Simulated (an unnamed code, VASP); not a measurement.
Na4IN: VASP beside the unnamed code

```
CELL_PARAMETERS angstrom
2.27489 1.31341 8.39805
-2.27489 1.31341 8.39805
0.00000 -2.62681 8.39805
ATOMIC_POSITIONS crystal
Na 0.59237 0.59237 0.59237
Na 0.15327 0.15327 0.15327
Na 0.84673 0.84673 0.84673
Na 0.40763 0.40763 0.40763
I 0.00000 0.00000 0.00000
N 0.50000 0.50000 0.50000
```

Change from the starting cell: species swapped into the Mg4SiSn type (R-3m, No. 166).

Alike in both runs: functional PBE; k mesh 3 × 3 × 3; occupations gaussian, width 0.15 eV; no spin polarisation.

The unnamed code relaxed the structure, and its values are those at the end. VASP's run is a single point on that final structure, the one shown.

|  | VASP | unnamed code |
| --- | --- | --- |
| version | VASP 6.6.1 | unnamed code |
| potentials or method | VASP PAW PBE potentials, release 64 (Na_pv, I, N), cutoff 600 eV | scalar-relativistic, plane waves, PAW |
| valence electrons in the cell | 40 | 58 |

The unnamed code gave:

* gap on the k mesh at the Fermi level (eV): none
* pressure (GPa): 0.0
* rms of the force components (eV/Å): 0.003

Question: Which values does VASP return?

Answer: gap on the k mesh at the Fermi level (eV): none; pressure (GPa): 0.1; rms of the force components (eV/Å): 0.008.

A gap of «none» marks a metal or a gap that the smearing closes. The functional is the same, so the differences come from potentials, cutoffs and numerics. VASP's potentials hold 40 valence electrons a cell and the unnamed code's 58, so a difference there can come from the potentials and not from the codes.

The k mesh is coarse, so the values compare programs but aren't converged. Neither program's run includes spin-orbit coupling.

Run times:

- unnamed code: 10 s of wall time on 1 thread of an AMD EPYC 9R45 (Zen 5), started by `dft run input.yaml --threads 1 --pin off --max-ram 2560MiB --backend cpu --events-out ev --progress --plain --runs-dir out`.

Each run was timed once on a shared host, so it is rough. The unnamed code's time covers its whole relaxation, of 8 steps. The unnamed code was a development build. These times show the scale of the cost.
